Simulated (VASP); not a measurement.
# SrTaO2 in VASP: further runs

SrTaO2 is run at these levels: PBE; tasks: single point.

All numbers are computed with VASP 6.6.1; they aren't measurements. Logs are shortened: lines on timing, memory, paths and dates and some standing lists are left out, and cuts for length are marked.

## Step 1: The cell of the first run

The typed cell holds 4 atoms: a = 4.110 Å, b = 4.104 Å, c = 3.507 Å, α = 90.00°, β = 90.03°, γ = 90.00°.

The cell was generated, and may not be a known phase.

## Step 2: Single point, PBE

Contents of INCAR:

```
PREC = Accurate ; ENCUT = 600
EDIFF = 1E-6 ; ISMEAR = 0
SIGMA = 0.2 ; LREAL = F
LASPH = T ; NELM = 120
ALGO = Normal ; ISIF = 2
LWAVE = F ; LCHARG = F
GGA = PE ; NBANDS = 24
GGA_COMPAT = F
```

Contents of KPOINTS:

```
regular mesh
0
Gamma
  5 5 4
```

Contents of POSCAR:

```
SrTaO2
1.0
    4.0778850126      0.0000000000      0.5092548089
    0.0000000000      4.1043692717      0.0000000000
   -0.4363178312      0.0000000000      3.4794169795
Sr Ta O
1 1 2
Direct
    0.5505053913      0.0000000000      0.1117024930
    0.0507998985      0.5000000000      0.6116385879
    0.0506282299      0.0000000000      0.6117085792
    0.5507009604      0.5000000000      0.6116396898
```

Potentials or basis: VASP PAW PBE potentials, release 64 (Sr_sv, Ta_pv, O).

On the command line:

```bash
cat potpaw_PBE.64/Sr_sv/POTCAR potpaw_PBE.64/Ta_pv/POTCAR potpaw_PBE.64/O/POTCAR > POTCAR
mpirun -np 1 vasp_std > vasp.out
```

OUTCAR:

```text
PREC = Accurate
   ENCUT = 600
   EDIFF = 1E-6
   ISMEAR = 0
   LREAL = F
   LASPH = T
   NELM = 120
   ISIF = 2
   GGA = PE

 ion  position               nearest neighbor table
   1  0.551  0.000  0.112-   4 2.70   4 2.70   4 2.70   4 2.70   3 2.70   3 2.70   3 2.70   3 2.70
                             2 3.39   2 3.39   2 3.39   2 3.39   2 3.39   2 3.39   2 3.39   2 3.39
   2  0.051  0.500  0.612-   3 2.05   3 2.05   4 2.05   4 2.06   1 3.39   1 3.39   1 3.39   1 3.39
                             1 3.39   1 3.39   1 3.39   1 3.39
   3  0.051  0.000  0.612-   2 2.05   2 2.05   1 2.70   1 2.70   1 2.70   1 2.70
   4  0.551  0.500  0.612-   2 2.05   2 2.06   1 2.70   1 2.70   1 2.70   1 2.70

  LATTYP: Found a simple monoclinic cell.
 ALAT       =     3.5066673305
 B/A-ratio  =     1.1704472894
 C/A-ratio  =     1.1719276473
 COS(beta)  =    -0.0005096236

  Lattice vectors:

 A1 = (  -0.4363178312,   0.0000000000,   3.4794169795)
 A2 = (   0.0000000000,  -4.1043692717,   0.0000000000)
 A3 = (   4.0778850126,   0.0000000000,   0.5092548089)

Analysis of symmetry for initial positions (statically):
=====================================================================
 Subroutine PRICEL returns:
 Original cell was already a primitive cell.

 Routine SETGRP: Setting up the symmetry group for a
 simple monoclinic supercell.

 Subroutine GETGRP returns: Found  2 space group operations
 (whereof  2 operations were pure point group operations)
 out of a pool of  4 trial point group operations.

The static configuration has the point symmetry C_1h.

Analysis of symmetry for dynamics (positions and initial velocities):
=====================================================================
 Subroutine PRICEL returns:
 Original cell was already a primitive cell.

 Routine SETGRP: Setting up the symmetry group for a
 simple monoclinic supercell.

 Subroutine GETGRP returns: Found  2 space group operations
 (whereof  2 operations were pure point group operations)
 out of a pool of  4 trial point group operations.

The dynamic configuration has the point symmetry C_1h.

 Subroutine INISYM returns: Found  2 space group operations
 (whereof  2 operations are pure point group operations),
 and found     1 'primitive' translations

----------------------------------------------------------------------------------------

                                     Primitive cell

  volume of cell :      59.1475

  direct lattice vectors                    reciprocal lattice vectors
     4.077885013  0.000000000  0.509254809     0.241444102  0.000000000  0.030277017
     0.000000000  4.104369272  0.000000000     0.000000000  0.243642795  0.000000000
    -0.436317831  0.000000000  3.479416979    -0.035338268  0.000000000  0.282973064

  length of vectors
     4.109560395  4.104369272  3.506667331     0.243335061  0.243642795  0.285171086

  position of ions in fractional coordinates (direct lattice)
     0.550505391  0.000000000  0.111702493
     0.050799899  0.500000000  0.611638588
     0.050628230  0.000000000  0.611708579
     0.550700960  0.500000000  0.611639690

  ion indices of the primitive-cell ions
   primitive index   ion index
                 1           1
                 2           2
                 3           3
                 4           4

----------------------------------------------------------------------------------------

 KPOINTS: regular mesh

Automatic generation of k-mesh.
 Grid dimensions read from file:
 generate k-points for:    5    5    4

 Generating k-lattice:

  Cartesian coordinates                     Fractional coordinates (reciprocal lattice)
     0.048288820  0.000000000  0.006055403     0.200000000  0.000000000  0.000000000
     0.000000000  0.048728559  0.000000000     0.000000000  0.200000000  0.000000000
    -0.008834567  0.000000000  0.070743266     0.000000000  0.000000000  0.250000000

  Length of vectors
     0.048667012  0.048728559  0.071292771

  Shift w.r.t. Gamma in fractional coordinates (k-lattice)
     0.000000000  0.000000000  0.000000000

 Subroutine IBZKPT returns following result:
 ===========================================

 Found     33 irreducible k-points:

 Following reciprocal coordinates:
            Coordinates               Weight
  0.000000  0.000000  0.000000      1.000000
  0.200000  0.000000  0.000000      2.000000
  0.400000  0.000000  0.000000      2.000000
  0.000000  0.200000  0.000000      2.000000
  0.200000  0.200000  0.000000      4.000000
  0.400000  0.200000  0.000000      4.000000
[... 16 lines left out ...]
 -0.400000  0.400000  0.250000      4.000000
 -0.200000  0.400000  0.250000      4.000000
 [... further k-points ...]
   k-points           NKPTS =     33   k-points in BZ     NKDIM =     33   number of bands    NBANDS=     24
   number of dos      NEDOS =    301   number of ions     NIONS =      4
   total plane-waves  NPLWV =  36288
   dimension x,y,z NGX =    36 NGY =   36 NGZ =   28
   dimension x,y,z NGXF=    72 NGYF=   72 NGZF=   56
   ions per type =               1   1   2
   NGX,Y,Z   is equivalent  to a cutoff of  14.56, 14.58, 13.27 a.u.
   NGXF,Y,Z  is equivalent  to a cutoff of  29.13, 29.16, 26.55 a.u.
 SYSTEM =  unknown system
   PREC   = accura    normal or accurate (medium, high low for compatibility)
   ISTART =      0    job   : 0-new  1-cont  2-samecut
   ICHARG =      2    charge: 1-file 2-atom 10-const
   ISPIN  =      1    spin polarized calculation?
   LNONCOLLINEAR =      F non collinear calculations
   LSORBIT =      F    spin-orbit coupling
   LASPH  =      T    aspherical Exc in radial PAW
   ENCUT  =  600.0 eV  44.10 Ry    6.64 a.u.   8.21  8.20  7.00*2*pi/ulx,y,z
   NELM   =    120;   NELMIN=  2; NELMDL= -5     # of ELM steps
   EDIFF  = 0.1E-05   stopping-criterion for ELM
   LREAL  =      F    real-space projection
   EDIFFG = 0.1E-04   stopping-criterion for IOM
   NSW    =      0    number of steps for IOM
   IBRION =     -1    ionic relax: 0-MD 1-quasi-New 2-CG
   NFREE  =      0    steps in history (QN), initial steepest desc. (CG)
   ISIF   =      2    stress and relaxation
   ISYM   =      2    0-nonsym 1-usesym 2-fastsym
   POTIM  = 0.5000    time-step for ionic-motion
   TEBEG  =    0.0;   TEEND  =   0.0 temperature during run
   PSTRESS=    0.0 pullay stress
   NELECT =      33.0000    total number of electrons
   NUPDOWN=      -1.0000    fix difference up-down
   EMIN   =  10.00;   EMAX   =-10.00  energy-range for DOS
   EFERMI =   0.00;   METHOD = LEGACY
   ISMEAR =     0;   SIGMA  =   0.20  broadening in eV -4-tet -1-fermi 0-gaus
   EFERMI_NEDOS =   21; number of points for ismear=-14 and -15
   IALGO  =     38    algorithm
   IMIX   =      4    mixing-type and parameters
     AMIX     =   0.40;   BMIX     =  1.00
     AMIX_MAG =   1.60;   BMIX_MAG =  1.00
  volume/ion in A,a.u.               =      14.79        99.79
  Fermi-wavevector in a.u.,A,eV,Ry     =   1.347723  2.546828 24.713049  1.816358
  Thomas-Fermi vector in A             =   2.475451
   LORBIT       =      0    0 simple, 1 ext, 2 COOP (PROOUT), +10 PAW based schemes
   GGA     = PE    functional components
   LHFCALC =     F    Hartree Fock is set to
   AEXX    =    0.0000 exact exchange contribution
   IVDW    =     0    specifies the selected vdW correction
   LEPSILON=     F    determine dielectric tensor
   LRPA    =     F    only Hartree local field effects (RPA)
 non-spin polarized calculation
 Gauss-broadening in eV      SIGMA  =   0.20
  energy-cutoff  :      600.00
  volume of cell :       59.15
 maximum number of plane-waves:      1992
 NGX is ok and might be reduce to    36
   NGX = 17   NGY = 17   NGZ = 15

 number of electron      32.9999999 magnetization

 Free energy of the ion-electron system (eV)
  ---------------------------------------------------
  ext. energy  EPLUGINS =         0.00000000
  ---------------------------------------------------
  free energy    TOTEN  =       -32.50774753 eV

  energy without entropy =      -32.47093878  energy(sigma->0) =      -32.48934315

 E-fermi :   5.9950     XC(G=0): -11.1265

 val. band max:        5.8984220640   @ k =   0.2000   0.2000   0.5000
 cond. band min:       6.0239041066   @ k =   0.2000   0.0000   0.2500
 fundamental gap:      0.1254820427
 Fermi energy:         5.9949932673

 k-point     1 :       0.0000    0.0000    0.0000
  band No.  band energies     occupation
      1     -30.0263      2.00000
      2     -30.0240      2.00000
      3     -29.8413      2.00000
      4     -29.4752      2.00000
      5     -15.0323      2.00000
      6     -14.5783      2.00000
[... 16 lines left out ...]
     23       9.6560      0.00000
     24      11.9565      0.00000

 k-point     2 :       0.2000    0.0000    0.0000
  band No.  band energies     occupation
      1     -30.0892      2.00000
      2     -30.0252      2.00000
      3     -29.7985      2.00000
      4     -29.4742      2.00000
      5     -15.0259      2.00000
      6     -14.4424      2.00000
[... 16 lines left out ...]
     23      10.6708      0.00000
     24      10.7841      0.00000

 k-point     3 :       0.4000    0.0000    0.0000
  band No.  band energies     occupation
      1     -30.1683      2.00000
      2     -30.0233      2.00000
      3     -29.7550      2.00000
      4     -29.4726      2.00000
      5     -15.1630      2.00000
      6     -14.0032      2.00000
[... 16 lines left out ...]
     23      10.0199      0.00000
     24      11.1229      0.00000
[... 514 lines left out ...]
 k-point    23 :      -0.4000    0.4000    0.2500
  band No.  band energies     occupation
      1     -30.1016      2.00000
      2     -30.0935      2.00000
      3     -29.7758      2.00000
      4     -29.5179      2.00000
      5     -14.2821      2.00000
      6     -14.1930      2.00000
[... 16 lines left out ...]
     23      10.8934      0.00000
     24      12.2471      0.00000

 k-point    24 :      -0.2000    0.4000    0.2500
  band No.  band energies     occupation
      1     -30.1214      2.00000
      2     -30.0467      2.00000
      3     -29.7649      2.00000
      4     -29.5183      2.00000
      5     -14.7317      2.00000
      6     -14.1828      2.00000
[... 16 lines left out ...]
     23      11.0588      0.00000
     24      12.0090      0.00000

 [... further k-points ...]

------------------------ aborting loop because EDIFF is reached ----------------------------------------

  FORCE on cell =-STRESS in cart. coord.  units (eV):
  Direction    XX          YY          ZZ          XY          YZ          ZX
  --------------------------------------------------------------------------------------
  -------------------------------------------------------------------------------------
  Total        0.0687743      0.1956546      0.1090963      0.0000000      0.0000000      0.0087727
  in kB        1.8629474      5.2998592      2.9551835      0.0000000      0.0000000      0.2376339
  external PRESSURE =       3.3726633 kB  Pullay stress =       0.0000000 kB

 VOLUME and BASIS-vectors are now :
 -----------------------------------------------------------------------------
  energy-cutoff  :      600.00
  volume of cell :       59.15
      direct lattice vectors                 reciprocal lattice vectors
     4.077885013  0.000000000  0.509254809     0.241444102  0.000000000  0.030277017
     0.000000000  4.104369272  0.000000000     0.000000000  0.243642795  0.000000000
    -0.436317831  0.000000000  3.479416979    -0.035338268  0.000000000  0.282973064

 POSITION                                       TOTAL-FORCE (eV/Angst)
 -----------------------------------------------------------------------------------
      2.19616      0.00000      0.66901         0.006413      0.000000     -0.000038
     -0.05971      2.05218      2.15402        -0.011410      0.000000      0.000957
     -0.06044      0.00000      2.15417         0.002616      0.000000     -0.001360
      1.97883      2.05218      2.40860         0.002381      0.000000      0.000441
 -----------------------------------------------------------------------------------
    total drift:                               -0.000564      0.000000      0.000037

  FREE ENERGIE OF THE ION-ELECTRON SYSTEM (eV)
  ---------------------------------------------------
  free  energy   TOTEN  =       -32.5077475260 eV

  energy  without entropy=      -32.4709387771  energy(sigma->0) =      -32.48934315
```

Wall time 75 s (1 thread of Intel Xeon (Emerald Rapids), shared host); peak memory 0.22 GiB.

What came out:

```
Free energy            : -32.5077 eV
Pressure               : 0.3 GPa
Largest force          : 0.011 eV/Å
Band gap on the k mesh : zero (an odd number of electrons rules out a gap without spin polarisation)
```

Forces on the atoms (eV/Å):
```
Sr   0.006  0.000  0.000
Ta  -0.011  0.000  0.001
O    0.003  0.000 -0.001
O    0.002  0.000  0.000
```

Stress tensor (GPa, compression positive):
```
0.19 0.00 0.02
0.00 0.53 0.00
0.02 0.00 0.30
```

Levels at points of the mesh, in eV from the Fermi level:
| k point | band 14 | band 15 | band 16 | band 17 | band 18 | band 19 |
| --- | --- | --- | --- | --- | --- | --- |
| (0.00, 0.00, 0.00) | -4.79 | -4.78 | -3.81 | -1.23 | 0.21 | 0.21 |
| (0.00, 0.00, 0.50) | -4.88 | -4.88 | -0.96 | -0.96 | -0.54 | 1.69 |

Caveat: the k points lie up to 0.45 Å⁻¹ apart, too coarse for converged energies and pressures of a metal; spin-orbit coupling is left out, which moves the levels of the heavy elements; an odd number of electrons without spin polarisation forces a metal; a magnetic or distorted state may lie lower.

## Step 3: Single point, PBE

This run uses another cell than the first one, of 12.60 Å³/atom.

Contents of INCAR:

```
SYSTEM = SrTaO2
PREC = Accurate ; ENCUT = 600
EDIFF = 1E-6 ; ISMEAR = 0
SIGMA = 0.2 ; LREAL = .FALSE.
LASPH = .TRUE. ; NELM = 120
ALGO = Normal ; ISIF = 2
LWAVE = .FALSE. ; LCHARG = .FALSE.
GGA = PE ; NBANDS = 24
GGA_COMPAT = .FALSE.
```

Contents of KPOINTS:

```
Automatic mesh
0
G
  6 6 3
  0 0 0
```

Contents of POSCAR:

```
SrTaO2
1.0
    2.8503053897      0.0000000000      0.0000000000
    0.0000000000      2.8503053897      0.0000000000
    0.0000000000      0.0000000000      6.2019923376
Sr Ta O
1 1 2
Direct
    0.0000000000      0.0000000000      0.5000000000
    0.0000000000      0.0000000000      0.0000000000
    0.5000000000      0.5000000000      0.2002907197
    0.5000000000      0.5000000000      0.7997092803
```

Potentials or basis: VASP PAW PBE potentials, release 64 (Sr_sv, Ta_pv, O).

On the command line:

```bash
cat potpaw_PBE.64/Sr_sv/POTCAR potpaw_PBE.64/Ta_pv/POTCAR potpaw_PBE.64/O/POTCAR > POTCAR
mpirun -np 1 vasp_std > vasp.out
```

It took 30 s on 1 thread of Intel Xeon (Emerald Rapids), shared host; peak memory 0.19 GiB.

The run converged. Its results:

```yaml
Free_energy: -28.7044 eV
Pressure: 0.2 GPa
Largest_force: 0.026 eV/Å
Band_gap_on_the_k_mesh: zero (an odd number of electrons rules out a gap without spin polarisation)
```

Forces in eV/Å, atoms in the order of the input:
```
Sr   0.000  0.000  0.000
Ta   0.000  0.000  0.000
O    0.000  0.000 -0.026
O    0.000  0.000  0.026
```

Stress tensor (GPa, compression positive):
```
0.28 0.00 0.00
0.00 0.28 0.00
0.00 0.00 0.10
```

Levels at points of the mesh, in eV from the Fermi level:
```
           k point  band 13  band 14  band 15  band 16  band 17  band 18  band 19  band 20  band 21  band 22
(0.00, 0.00, 0.00)    -5.01    -5.01    -4.78    -4.35    -2.47    -0.73    -0.35     1.76     2.97     3.48
(0.50, 0.00, 0.00)    -6.07    -5.70    -4.60    -2.95    -0.34     0.17     1.53     2.26     2.40     3.89
(0.50, 0.50, 0.00)    -6.94    -6.94    -4.59    -1.46    -1.38     1.86     1.86     3.16     3.87     3.87
```

Caveat: the k points lie up to 0.37 Å⁻¹ apart, too coarse for converged energies and pressures of a metal; spin-orbit coupling is left out, which moves the levels of the heavy elements; an odd number of electrons without spin polarisation forces a metal; a magnetic or distorted state may lie lower.

The gap in the log of VASP goes by the Fermi energy; the results here count the filled bands.